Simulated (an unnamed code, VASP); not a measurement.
## P: VASP beside the unnamed code

INCAR

```
  ALGO = Normal
  DIPOL = 0.5 0.5 0.390
  EDIFF = 1E-7
  ENCUT = 520
  GGA = PE
  IDIPOL = 3
  ISIF = 2
  ISMEAR = 0
  IVDW = 12
  LASPH = T
  LCHARG = F
  LDIPOL = T
  LREAL = F
  LWAVE = F
  NBANDS = 30
  NELM = 60
  PREC = Accurate
  SIGMA = 0.05
```

The input KPOINTS:

```
k-points
0
Gamma
  8 6 1
```

POSCAR

```
P
1.0
    3.2961869629      0.0000000000      0.0000000000
    0.0000000000      4.4391557027      0.0000000000
    0.0000000000      0.0000000000     21.7461973615
P
8
Direct
    0.5000000000      0.9174951453      0.2069327306
    0.0000000000      0.5825048547      0.2069327306
    0.5000000000      0.0825048547      0.3045635322
    0.0000000000      0.4174951453      0.3045635322
    1.0000000000      0.3325048547      0.4751680723
    1.5000000000      0.6674951453      0.4751680723
    1.0000000000      1.1674951453      0.5727988740
    1.5000000000      0.8325048547      0.5727988740
```

Input for the unnamed code:

```yaml
crystal:
  lattice:
    - [3.2961869629, 0.0, 0.0]
    - [0.0, 4.4391557027, 0.0]
    - [0.0, 0.0, 21.7461973615]
  atoms:
    - { symbol: P, position: [0.5, 0.9174951453, 0.2069327306] }
    - { symbol: P, position: [0.0, 0.5825048547, 0.2069327306] }
    - { symbol: P, position: [0.5, 0.0825048547, 0.3045635322] }
    - { symbol: P, position: [0.0, 0.4174951453, 0.3045635322] }
    - { symbol: P, position: [1.0, 0.3325048547, 0.4751680723] }
    - { symbol: P, position: [1.5, 0.6674951453, 0.4751680723] }
    - { symbol: P, position: [1.0, 1.1674951453, 0.572798874] }
    - { symbol: P, position: [1.5, 0.8325048547, 0.572798874] }
basis:
  ecutwfc: 420
kpoints:
  mp_grid: { grid: [8, 6, 1] }
hamiltonian:
  xc: pbe
  dispersion: d3bj
scf:
  occupations: { method: gaussian, width: 0.05 }
output:
  forces: true
  eigenvalues: true
efield:
  axis: 3
  dipole_correction: true
  ramp_width: 0.04
```

Alike in both runs: task single point; functional PBE; dispersion D3(BJ); k mesh 8 × 6 × 1; occupations gaussian, width 0.05 eV; no spin polarisation.

|  | VASP | unnamed code |
| --- | --- | --- |
| version | VASP 6.6.1 | unnamed code |
| potentials or method | VASP PAW PBE potentials, release 64 (P) | scalar-relativistic, plane waves, PAW |
| plane-wave cutoff (eV) | 520 | 420 |
| valence electrons in the cell | 40 | 40 |

```csv
,VASP,unnamed code,unnamed code less VASP
gap on the k mesh at the Fermi level (eV),0.54,0.52,-0.014
least direct gap on the mesh (eV),0.54,0.52,-0.014
rms of the force components (eV/Å),0.040,0.051,+0.0104
```

Atom by atom the forces differ by 0.031 eV/Å (rms over components).

Run times:

- unnamed code: 14 s of wall time on 1 thread of an Arm Neoverse V2, started by `dft run input.yaml --threads 1 --pin off --max-ram 3072MiB --backend cpu --events-out ev --progress --plain --runs-dir out`.

Each time is that of a single run on a shared host, so it is rough. A time includes anything else that the run computed. The unnamed code was a development build. These times show the scale of the cost.
